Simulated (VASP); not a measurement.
# GeSb4Te4 (P-3m1) in VASP: single point with r2SCAN

Aim: the single point of GeSb4Te4 with r2SCAN.

Program: VASP 6.6.1. These are calculated values, not measurements. Logs are shortened: lines on timing, memory, paths and dates and some standing lists are left out, and cuts for length are marked.

### Step 1. The cell of the first run

The structure is trigonal, space group P-3m1 (No. 164). Conventional cell: a = 4.334 Å, b = 4.334 Å, c = 17.367 Å, α = 90.00°, β = 90.00°, γ = 120.00°. Ge (site symmetry -3m) has 6 Te at 3.03 Å within 4.0 Å. Within 3.9 Å of Sb (site symmetry 3m) lie 3 Sb at 2.94 Å and 3 Te at 3.52 Å. Within 4.0 Å of Sb (site symmetry 3m) lie 6 Te at 3.03 to 3.21 Å. Within 4.0 Å of Te (site symmetry 3m) lie 3 Ge at 3.03 Å and 3 Sb at 3.21 Å. Te (site symmetry 3m) has 6 Sb at 3.03 to 3.52 Å within 4.0 Å.

### Step 2. Single point, r2SCAN

Input file POSCAR:

```
GeSb4Te4
1.0
    4.3342494749      0.0000000000      0.0000000000
   -2.1671247374      3.7535701516      0.0000000000
    0.0000000000      0.0000000000     17.3673160000
Ge Sb Te
1 4 4
Direct
    0.0000000000      0.0000000000      0.0000000000
    0.3333333300      0.6666666700      0.5445200000
    0.6666666700      0.3333333300      0.4554800000
    0.6666666700      0.3333333300      0.7857900000
    0.3333333300      0.6666666700      0.2142100000
    0.3333333300      0.6666666700      0.9018000000
    0.6666666700      0.3333333300      0.0982000000
    0.0000000000      0.0000000000      0.6872210000
    0.0000000000      0.0000000000      0.3127790000
```

Input file INCAR.step1:

```
SYSTEM = GeSb4Te4
ALGO = Normal
EDIFF = 1E-5
ENCUT = 550
GGA = PE
GGA_COMPAT = .FALSE.
ISMEAR = 0
LASPH = .TRUE.
LCHARG = .FALSE.
LREAL = .FALSE.
LWAVE = .TRUE.
NBANDS = 39
NELM = 120
PREC = Accurate
SIGMA = 0.1
```

Input file INCAR.step2:

```
SYSTEM = GeSb4Te4
ALGO = Normal
EDIFF = 1E-6
ENCUT = 550
GGA_COMPAT = .FALSE.
ISIF = 2
ISMEAR = 0
ISTART = 1
LASPH = .TRUE.
LCHARG = .TRUE.
LELF = .TRUE.
LMIXTAU = .TRUE.
LREAL = .FALSE.
LVHAR = .TRUE.
LWAVE = .FALSE.
METAGGA = R2SCAN
NBANDS = 39
NELM = 120
PREC = Accurate
SIGMA = 0.1
```

Input file KPOINTS:

```
k-points
0
G
  6 6 1
  0 0 0
```

Potentials or basis: VASP PAW PBE potentials, release 64 (Ge_d, Sb, Te).

Launch:

```
cat potpaw_PBE.64/Ge_d/POTCAR potpaw_PBE.64/Sb/POTCAR potpaw_PBE.64/Te/POTCAR > POTCAR
cp INCAR.step1 INCAR
mpirun -np 1 vasp_std > vasp.out
cp INCAR.step2 INCAR
mpirun -np 1 vasp_std > vasp.out
```

OUTCAR:

```text
SYSTEM = GeSb4Te4
   EDIFF = 1E-6
   ENCUT = 550
   ISIF = 2
   ISMEAR = 0
   ISTART = 1
   LASPH = .TRUE.
   LREAL = .FALSE.
   METAGGA = R2SCAN
   NELM = 120
   PREC = Accurate

 ion  position               nearest neighbor table
   1  0.000  0.000  0.000-   6 3.03   7 3.03   6 3.03   7 3.03   7 3.03   6 3.03
   2  0.333  0.667  0.545-   3 2.94   3 2.94   3 2.94   8 3.52   8 3.52   8 3.52
   3  0.667  0.333  0.455-   2 2.94   2 2.94   2 2.94   9 3.52   9 3.52   9 3.52
   4  0.667  0.333  0.786-   8 3.03   8 3.03   8 3.03   6 3.21   6 3.21   6 3.21
   5  0.333  0.667  0.214-   9 3.03   9 3.03   9 3.03   7 3.21   7 3.21   7 3.21
   6  0.333  0.667  0.902-   1 3.03   1 3.03   1 3.03   4 3.21   4 3.21   4 3.21
   7  0.667  0.333  0.098-   1 3.03   1 3.03   1 3.03   5 3.21   5 3.21   5 3.21
   8  0.000  0.000  0.687-   4 3.03   4 3.03   4 3.03   2 3.52   2 3.52   2 3.52
   9  0.000  0.000  0.313-   5 3.03   5 3.03   5 3.03   3 3.52   3 3.52   3 3.52

  LATTYP: Found a hexagonal cell.
 ALAT       =     4.3342494749
 C/A-ratio  =     4.0069950058

  Lattice vectors:

 A1 = (   4.3342494749,   0.0000000000,   0.0000000000)
 A2 = (  -2.1671247374,   3.7535701516,   0.0000000000)
 A3 = (   0.0000000000,   0.0000000000,  17.3673160000)

Analysis of symmetry for initial positions (statically):
=====================================================================
 Subroutine PRICEL returns:
 Original cell was already a primitive cell.

 Routine SETGRP: Setting up the symmetry group for a
 hexagonal supercell.

 Subroutine GETGRP returns: Found 12 space group operations
 (whereof 12 operations were pure point group operations)
 out of a pool of 24 trial point group operations.

The static configuration has the point symmetry D_3d.

Analysis of symmetry for dynamics (positions and initial velocities):
=====================================================================
 Subroutine PRICEL returns:
 Original cell was already a primitive cell.

 Routine SETGRP: Setting up the symmetry group for a
 hexagonal supercell.

 Subroutine GETGRP returns: Found 12 space group operations
 (whereof 12 operations were pure point group operations)
 out of a pool of 24 trial point group operations.

The dynamic configuration has the point symmetry D_3d.

 Subroutine INISYM returns: Found 12 space group operations
 (whereof 12 operations are pure point group operations),
 and found     1 'primitive' translations

----------------------------------------------------------------------------------------

                                     Primitive cell

  volume of cell :     282.5473

  direct lattice vectors                    reciprocal lattice vectors
     4.334249475  0.000000000  0.000000000     0.230720452  0.133206515  0.000000000
    -2.167124737  3.753570152  0.000000000     0.000000000  0.266413031  0.000000000
     0.000000000  0.000000000 17.367316000     0.000000000  0.000000000  0.057579421

  length of vectors
     4.334249475  4.334249475 17.367316000     0.266413031  0.266413031  0.057579421

  position of ions in fractional coordinates (direct lattice)
     0.000000000  0.000000000  0.000000000
     0.333333330  0.666666670  0.544520000
     0.666666670  0.333333330  0.455480000
     0.666666670  0.333333330  0.785790000
     0.333333330  0.666666670  0.214210000
     0.333333330  0.666666670  0.901800000
     0.666666670  0.333333330  0.098200000
     0.000000000  0.000000000  0.687221000
     0.000000000  0.000000000  0.312779000

  ion indices of the primitive-cell ions
   primitive index   ion index
                 1           1
                 2           2
                 3           3
                 4           4
                 5           5
                 6           6
                 7           7
                 8           8
                 9           9

----------------------------------------------------------------------------------------

 KPOINTS: k-points

Automatic generation of k-mesh.
 Grid dimensions read from file:
 generate k-points for:    6    6    1

 Generating k-lattice:

  Cartesian coordinates                     Fractional coordinates (reciprocal lattice)
     0.038453409  0.022201086  0.000000000     0.166666667  0.000000000  0.000000000
     0.000000000  0.044402172  0.000000000     0.000000000  0.166666667  0.000000000
     0.000000000  0.000000000  0.057579421     0.000000000  0.000000000  1.000000000

  Length of vectors
     0.044402172  0.044402172  0.057579421

  Shift w.r.t. Gamma in fractional coordinates (k-lattice)
     0.000000000  0.000000000  0.000000000

 Subroutine IBZKPT returns following result:
 ===========================================

 Found      7 irreducible k-points:

 Following reciprocal coordinates:
            Coordinates               Weight
  0.000000  0.000000  0.000000      1.000000
  0.166667  0.000000  0.000000      6.000000
  0.333333 -0.000000  0.000000      6.000000
  0.500000  0.000000  0.000000      3.000000
  0.166667  0.166667  0.000000      6.000000
  0.333333  0.166667  0.000000     12.000000
  0.333333  0.333333  0.000000      2.000000
   k-points           NKPTS =      7   k-points in BZ     NKDIM =      7   number of bands    NBANDS=     39
   number of dos      NEDOS =    301   number of ions     NIONS =      9
   total plane-waves  NPLWV = 181440
   dimension x,y,z NGX =    36 NGY =   36 NGZ =  140
   dimension x,y,z NGXF=    72 NGYF=   72 NGZF=  280
   ions per type =               1   4   4
   NGX,Y,Z   is equivalent  to a cutoff of  13.81, 13.81, 13.40 a.u.
   NGXF,Y,Z  is equivalent  to a cutoff of  27.62, 27.62, 26.80 a.u.
 SYSTEM =  GeSb4Te4
   PREC   = accura    normal or accurate (medium, high low for compatibility)
   ISTART =      1    job   : 0-new  1-cont  2-samecut
   ICHARG =      0    charge: 1-file 2-atom 10-const
   ISPIN  =      1    spin polarized calculation?
   LNONCOLLINEAR =      F non collinear calculations
   LSORBIT =      F    spin-orbit coupling
   LASPH  =      T    aspherical Exc in radial PAW
   ENCUT  =  550.0 eV  40.42 Ry    6.36 a.u.   8.29  8.29 33.21*2*pi/ulx,y,z
   NELM   =    120;   NELMIN=  2; NELMDL=  0     # of ELM steps
   EDIFF  = 0.1E-05   stopping-criterion for ELM
   LREAL  =      F    real-space projection
   EDIFFG = 0.1E-04   stopping-criterion for IOM
   NSW    =      0    number of steps for IOM
   IBRION =     -1    ionic relax: 0-MD 1-quasi-New 2-CG
   NFREE  =      0    steps in history (QN), initial steepest desc. (CG)
   ISIF   =      2    stress and relaxation
   ISYM   =      2    0-nonsym 1-usesym 2-fastsym
   POTIM  = 0.5000    time-step for ionic-motion
   TEBEG  =    0.0;   TEEND  =   0.0 temperature during run
   PSTRESS=    0.0 pullay stress
   NELECT =      58.0000    total number of electrons
   NUPDOWN=      -1.0000    fix difference up-down
   EMIN   =  10.00;   EMAX   =-10.00  energy-range for DOS
   EFERMI =   0.00;   METHOD = LEGACY
   ISMEAR =     0;   SIGMA  =   0.10  broadening in eV -4-tet -1-fermi 0-gaus
   EFERMI_NEDOS =   21; number of points for ismear=-14 and -15
   IALGO  =     38    algorithm
   IMIX   =      4    mixing-type and parameters
     AMIX     =   0.40;   BMIX     =  1.00
     AMIX_MAG =   1.60;   BMIX_MAG =  1.00
  volume/ion in A,a.u.               =      31.39       211.86
  Fermi-wavevector in a.u.,A,eV,Ry     =   0.965726  1.824957 12.689148  0.932626
  Thomas-Fermi vector in A             =   2.095467
   LORBIT       =      0    0 simple, 1 ext, 2 COOP (PROOUT), +10 PAW based schemes
   METAGGA = R2SCAN    functional components
   LHFCALC =     F    Hartree Fock is set to
   AEXX    =    0.0000 exact exchange contribution
   IVDW    =     0    specifies the selected vdW correction
   LEPSILON=     F    determine dielectric tensor
   LRPA    =     F    only Hartree local field effects (RPA)
 non-spin polarized calculation
 Gauss-broadening in eV      SIGMA  =   0.10
  energy-cutoff  :      550.00
  volume of cell :      282.55
 maximum number of plane-waves:      8310
 NGX is ok and might be reduce to    36

 number of electron      57.9999998 magnetization

 Free energy of the ion-electron system (eV)
  ---------------------------------------------------
  ext. energy  EPLUGINS =         0.00000000
  ---------------------------------------------------
  free energy    TOTEN  =      -218.90018078 eV

  energy without entropy =     -218.89385964  energy(sigma->0) =     -218.89702021

 E-fermi :   6.4545     XC(G=0):  -9.8143

 val. band max:        6.4399822519   @ k =   0.0000   0.0000   0.0000
 cond. band min:       6.5330835984   @ k =   0.0000   0.0000   0.0000
 fundamental gap:      0.0931013464
 Fermi energy:         6.4545200389

 k-point     1 :       0.0000    0.0000    0.0000
  band No.  band energies     occupation
      1     -19.5187      2.00000
      2     -19.5187      2.00000
      3     -19.5107      2.00000
      4     -19.5103      2.00000
      5     -19.5103      2.00000
      6      -7.4058      2.00000
[... 31 lines left out ...]
     38       7.9681      0.00000
     39       8.6699      0.00000

 k-point     2 :       0.1667    0.0000    0.0000
  band No.  band energies     occupation
      1     -19.5193      2.00000
      2     -19.5185      2.00000
      3     -19.5106      2.00000
      4     -19.5102      2.00000
      5     -19.5101      2.00000
      6      -7.1549      2.00000
[... 199 lines left out ...]
     38       9.8972      0.00000
     39      10.1623      0.00000

 k-point     7 :       0.3333    0.3333    0.0000
  band No.  band energies     occupation
      1     -19.5196      2.00000
      2     -19.5196      2.00000
      3     -19.5099      2.00000
      4     -19.5099      2.00000
      5     -19.5093      2.00000
      6      -5.4376      2.00000
[... 31 lines left out ...]
     38       9.9661      0.00000
     39      11.1208      0.00000

------------------------ aborting loop because EDIFF is reached ----------------------------------------

  FORCE on cell =-STRESS in cart. coord.  units (eV):
  Direction    XX          YY          ZZ          XY          YZ          ZX
  --------------------------------------------------------------------------------------
  -------------------------------------------------------------------------------------
  Total       -1.3871001     -1.3871001     -1.1045552     -0.0000000      0.0000000      0.0000000
  in kB       -7.8655163     -7.8655163     -6.2633524     -0.0000000      0.0000000      0.0000000
  external PRESSURE =      -7.3314617 kB  Pullay stress =       0.0000000 kB

 VOLUME and BASIS-vectors are now :
 -----------------------------------------------------------------------------
  energy-cutoff  :      550.00
  volume of cell :      282.55
      direct lattice vectors                 reciprocal lattice vectors
     4.334249475  0.000000000  0.000000000     0.230720452  0.133206515  0.000000000
    -2.167124737  3.753570152  0.000000000     0.000000000  0.266413031  0.000000000
     0.000000000  0.000000000 17.367316000     0.000000000  0.000000000  0.057579421

 POSITION                                       TOTAL-FORCE (eV/Angst)
 -----------------------------------------------------------------------------------
      0.00000      0.00000      0.00000        -0.000000      0.000000      0.000000
     -0.00000      2.50238      9.45685        -0.000000      0.000000     -0.181698
      2.16712      1.25119      7.91047        -0.000000      0.000000      0.181698
      2.16712      1.25119     13.64706         0.000000     -0.000000     -0.029684
     -0.00000      2.50238      3.72025        -0.000000      0.000000      0.029684
     -0.00000      2.50238     15.66185         0.000000      0.000000      0.067325
      2.16712      1.25119      1.70547        -0.000000     -0.000000     -0.067325
      0.00000      0.00000     11.93518        -0.000000      0.000000      0.243188
      0.00000      0.00000      5.43213         0.000000     -0.000000     -0.243188
 -----------------------------------------------------------------------------------
    total drift:                                0.000000      0.000000     -0.000000

  FREE ENERGIE OF THE ION-ELECTRON SYSTEM (eV)
  ---------------------------------------------------
  free  energy   TOTEN  =      -218.9001807842 eV

  energy  without entropy=     -218.8938596400  energy(sigma->0) =     -218.89702021
```

It took 7.1 min on 1 thread of Intel Xeon 8481C, shared host; peak memory 0.53 GiB.

Results:

- Free energy: -218.9002 eV
- Pressure: -0.7 GPa
- Largest force: 0.243 eV/Å
- Band gap on the k mesh: zero (filled and empty bands touch)

Forces on the atoms (eV/Å):
```
Ge   0.000  0.000  0.000
Sb   0.000  0.000 -0.182
Sb   0.000  0.000  0.182
Sb   0.000  0.000 -0.030
Sb   0.000  0.000  0.030
Te   0.000  0.000  0.067
Te   0.000  0.000 -0.067
Te   0.000  0.000  0.243
Te   0.000  0.000 -0.243
```

Caveat: the k points lie up to 0.36 Å⁻¹ apart; the PAW data sets were made with another functional, which shifts forces and pressure a little; spin-orbit coupling is left out, which moves the levels of the heavy elements.

The gap in the log of VASP goes by the Fermi energy; the results here count the filled bands.